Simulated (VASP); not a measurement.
# BN (P1) in VASP: vibrations by perturbation theory with LDA

Aim: the vibrations by perturbation theory of BN with LDA.

Program: VASP 6.6.1. These are calculated values, not measurements. Logs are shortened: lines on timing, memory, paths and dates and some standing lists are left out, and cuts for length are marked.

### 1 The cell of the first run

The typed cell holds 2 atoms: a = 2.508 Å, b = 2.508 Å, c = 3.274 Å, α = 101.11°, β = 101.11°, γ = 119.81°.

### 2 Vibrations by perturbation theory, LDA

Contents of INCAR:

```
SYSTEM = BN
ALGO = Normal
EDIFF = 1E-8
ENCUT = 520
IBRION = 8
ISIF = 2
ISMEAR = 0
LASPH = .TRUE.
LCHARG = .FALSE.
LREAL = .FALSE.
LWAVE = .FALSE.
NBANDS = 11
NELM = 60
NSW = 1
PREC = Accurate
SIGMA = 0.01
```

Contents of KPOINTS:

```
k-points
0
G
  8 8 6
  0 0 0
```

Contents of POSCAR:

```
BN
1.0
    2.5080410000      0.0000000000      0.0000000000
   -1.2467110000      2.1762310000      0.0000000000
   -0.6306650000     -1.0881160000      3.0225400000
B N
1 1
Direct
    0.9796430000      0.9834990000      0.0018060000
    0.6685060000      0.3323850000      0.9849990000
```

Potentials or basis: VASP PAW LDA potentials, release 64 (B, N).

The run is started by

```console
$ cat potpaw_LDA.64/B/POTCAR potpaw_LDA.64/N/POTCAR > POTCAR
$ mpirun -np 1 vasp_std > vasp.out
```

OUTCAR:

```text
SYSTEM = BN
   EDIFF = 1E-8
   ENCUT = 520
   IBRION = 8
   ISIF = 2
   ISMEAR = 0
   LASPH = .TRUE.
   LREAL = .FALSE.
   NELM = 60
   NSW = 1
   PREC = Accurate

 ion  position               nearest neighbor table
   1  0.980  0.983  0.002-   2 1.40   2 1.43   2 1.52
   2  0.669  0.332  0.985-   1 1.40   1 1.43   1 1.52

  LATTYP: Found a face centered orthorhombic cell.
 ALAT       =     2.5153398844
 B/A-ratio  =     1.7253462546
 C/A-ratio  =     2.4032855509

  Lattice vectors:

 A1 = (  -1.8773760000,   1.0881150000,   3.0225400000)
 A2 = (   0.6306650000,   1.0881150000,   3.0225400000)
 A3 = (  -1.2467110000,   2.1762310000,   0.0000000000)

Analysis of symmetry for initial positions (statically):
=====================================================================
 Subroutine PRICEL returns:
 Original cell was already a primitive cell.

 Routine SETGRP: Setting up the symmetry group for a
 face centered orthorhombic supercell.

 Subroutine GETGRP returns: Found  1 space group operations
 (whereof  1 operations were pure point group operations)
 out of a pool of  8 trial point group operations.

The static configuration has the point symmetry C_1 .

Analysis of symmetry for dynamics (positions and initial velocities):
=====================================================================
 Subroutine PRICEL returns:
 Original cell was already a primitive cell.

 Routine SETGRP: Setting up the symmetry group for a
 face centered orthorhombic supercell.

 Subroutine GETGRP returns: Found  1 space group operations
 (whereof  1 operations were pure point group operations)
 out of a pool of  8 trial point group operations.

The dynamic configuration has the point symmetry C_1 .

 Subroutine INISYM returns: Found  1 space group operations
 (whereof  1 operations are pure point group operations),
 and found     1 'primitive' translations

----------------------------------------------------------------------------------------

                                     Primitive cell

  volume of cell :      16.4973

  direct lattice vectors                    reciprocal lattice vectors
     2.508041000  0.000000000  0.000000000     0.398717565  0.228415813  0.165423820
    -1.246711000  2.176231000  0.000000000     0.000000000  0.459510043  0.165423859
    -0.630665000 -1.088116000  3.022540000     0.000000000  0.000000000  0.330847565

  length of vectors
     2.508041000  2.508041005  3.273756684     0.488379484  0.488379496  0.330847565

  position of ions in fractional coordinates (direct lattice)
     0.979643000  0.983499000  0.001806000
     0.668506000  0.332385000  0.984999000

  ion indices of the primitive-cell ions
   primitive index   ion index
                 1           1
                 2           2

----------------------------------------------------------------------------------------

 KPOINTS: k-points

Automatic generation of k-mesh.
 Grid dimensions read from file:
 generate k-points for:    8    8    6

 Generating k-lattice:

  Cartesian coordinates                     Fractional coordinates (reciprocal lattice)
     0.049839696  0.028551977  0.020677978     0.125000000  0.000000000  0.000000000
     0.000000000  0.057438755  0.020677982     0.000000000  0.125000000  0.000000000
     0.000000000  0.000000000  0.055141261     0.000000000  0.000000000  0.166666667

  Length of vectors
     0.061047436  0.061047437  0.055141261
[... 113 lines left out ...]

--------------------------------------- Ionic step        1  -------------------------------------------

 number of electron       8.0000000 magnetization

 Free energy of the ion-electron system (eV)
  ---------------------------------------------------
  ext. energy  EPLUGINS =         0.00000000
  ---------------------------------------------------
  free energy    TOTEN  =       -19.15459666 eV

  energy without entropy =      -19.15459666  energy(sigma->0) =      -19.15459666

 E-fermi :   3.4978     XC(G=0): -11.0917

 val. band max:        3.3590049783   @ k =   0.3750   0.3750   0.1667
 cond. band min:       5.9488736685   @ k =   0.5000   0.5000   0.5000
 fundamental gap:      2.5898686902
 Fermi energy:         3.4977734785

 k-point     1 :       0.0000    0.0000    0.0000
  band No.  band energies     occupation
      1     -14.7684      2.00000
      2      -0.5021      2.00000
      3       0.8272      2.00000
      4       2.4492      2.00000
      5       8.5532      0.00000
      6      13.3703      0.00000
      7      15.4806      0.00000
      8      16.0357      0.00000
      9      18.2039      0.00000
     10      28.3330      0.00000
     11      30.3378      0.00000
[... 309 lines left out ...]
 k-point    24 :       0.2500    0.3750    0.0000
  band No.  band energies     occupation
      1     -10.9687      2.00000
      2      -5.3316      2.00000
      3      -3.4110      2.00000
      4       2.7864      2.00000
      5       7.4585      0.00000
      6      14.8068      0.00000
      7      17.4632      0.00000
      8      18.4543      0.00000
      9      21.4665      0.00000
     10      24.3787      0.00000
     11      26.5699      0.00000

 [... further k-points ...]

------------------------ aborting loop because EDIFF is reached ----------------------------------------

  FORCE on cell =-STRESS in cart. coord.  units (eV):
  Direction    XX          YY          ZZ          XY          YZ          ZX
  --------------------------------------------------------------------------------------
  -------------------------------------------------------------------------------------
  Total       -1.3006525     -0.1081439      0.3256795     -0.4986914      0.1207178      0.0540625
  in kB     -126.3165264    -10.5026987     31.6292773    -48.4318172     11.7238500      5.2504319
  external PRESSURE =     -35.0633159 kB  Pullay stress =       0.0000000 kB

 VOLUME and BASIS-vectors are now :
 -----------------------------------------------------------------------------
  energy-cutoff  :      520.00
  volume of cell :       16.50
      direct lattice vectors                 reciprocal lattice vectors
     2.508041000  0.000000000  0.000000000     0.398717565  0.228415813  0.165423820
    -1.246711000  2.176231000  0.000000000     0.000000000  0.459510043  0.165423859
    -0.630665000 -1.088116000  3.022540000     0.000000000  0.000000000  0.330847565

 POSITION                                       TOTAL-FORCE (eV/Angst)
 -----------------------------------------------------------------------------------
      1.22971      2.13836      0.00546         1.638680      2.052926     -0.615779
      0.64105     -0.34845      2.97720        -1.638680     -2.052926      0.615779
 -----------------------------------------------------------------------------------
    total drift:                               -0.000111      0.000049      0.000055

  FREE ENERGIE OF THE ION-ELECTRON SYSTEM (eV)
  ---------------------------------------------------
  free  energy   TOTEN  =       -19.1545966635 eV

  energy  without entropy=      -19.1545966635  energy(sigma->0) =      -19.15459666

[... ionic steps 2 to 3 ...]

--------------------------------------- Ionic step        4  -------------------------------------------

------------------------ aborting loop because EDIFF is reached ----------------------------------------

--------------------------------------- Ionic step        5  -------------------------------------------
[... 13 lines left out ...]
------------------------ aborting loop because EDIFF is reached ----------------------------------------

--------------------------------------- Ionic step        9  -------------------------------------------

 Free energy of the ion-electron system (eV)
  ---------------------------------------------------
  ---------------------------------------------------
  free energy    TOTEN  =        -0.23881210 eV

  energy without entropy =       -0.23881210

------------------------ aborting loop because EDIFF is reached ----------------------------------------

 INTERNAL STRAIN TENSOR  FOR ION    2  DIRECTION 3   (eV/Angst):
 -----------------------------------------------------------------------------
     0.26261 -0.30880 -1.12685
    -0.29284  0.59326 -2.38478
    -0.95362 -2.38074  1.76626

 INTERNAL STRAIN TENSOR FOR ION    2 for displacements in x,y,z  (eV/Angst):
          X           Y           Z          XY          YZ          ZX
  --------------------------------------------------------------------------------
  x     6.35421     3.80220     0.23341   -10.22850    -0.30941     1.63866
  y    -7.11327    20.00811    -0.15761     1.35736     2.33227    -0.33913
  z     0.26261     0.59326     1.76626    -0.29284    -2.38074    -1.12685

 SECOND DERIVATIVES (NOT SYMMETRIZED)
 ------------------------------------
               1X          1Y          1Z          2X          2Y          2Z
  1X   -33.621738    5.859697   -0.295979   33.621738   -5.859697    0.295979
  1Y     5.866714  -46.335637   -0.497239   -5.866714   46.335637    0.497239
  1Z    -0.293348   -0.496868  -12.125867    0.293348    0.496868   12.125867
  2X    33.628228   -5.858563    0.295403  -33.628228    5.858563   -0.295403
  2Y    -5.873980   46.335413    0.497953    5.873980  -46.335413   -0.497953
  2Z     0.290911    0.497091   12.127265   -0.290911   -0.497091  -12.127265

 Eigenvectors and eigenvalues of the dynamical matrix
 ----------------------------------------------------

   1 f  =   44.139496 THz   277.336634 2PiTHz 1472.335110 cm-1   182.546206 meV
             X         Y         Z           dx          dy          dz
      1.229707  2.138356  0.005459    -0.273280    0.699667    0.007326
      0.641048 -0.348447  2.977199     0.240147   -0.614832   -0.006445
[... 21 lines left out ...]
   6 f/i=    0.002851 THz     0.017913 2PiTHz    0.095098 cm-1     0.011791 meV
             X         Y         Z           dx          dy          dz
      1.229707  2.138356  0.005459    -0.428332    0.468846    0.180217
      0.641048 -0.348447  2.977199    -0.487331    0.533574    0.205046

--------------------------------------------------------------------------------------------------------

 ELASTIC MODULI CONTR FROM IONIC RELAXATION (kBar)
 Direction    XX          YY          ZZ          XY          YZ          ZX
 --------------------------------------------------------------------------------
 XX        -192.5512    189.7756    -10.5726    180.2010     41.0199    -27.5729
 YY         189.7756   -948.4148     -1.1798    144.9830    -92.2279    -15.0606
 ZZ         -10.5726     -1.1798    -24.8970     12.0803     34.5558     14.2558
 XY         180.2010    144.9830     12.0803   -305.6279    -12.7011     45.5548
 YZ          41.0199    -92.2279     34.5558    -12.7011    -57.6288    -19.5001
 ZX         -27.5729    -15.0606     14.2558     45.5548    -19.5001    -17.4511
 --------------------------------------------------------------------------------
```

Wall time 83 s (1 thread of Intel Xeon 6975P-C (Granite Rapids), shared host); peak memory 0.18 GiB.

Results:

```
Highest phonon frequency at Γ, LO-TO splitting left out : 1472 cm⁻¹
```

Phonon frequencies in cm⁻¹ (negative: imaginary):
```tsv
q point	frequencies
(0.000, 0.000, 0.000)	0 0 0 735 1182 1472
```

Caveat: the k points lie up to 0.38 Å⁻¹ apart; the cell stands under pressure or tension, which shifts response properties.
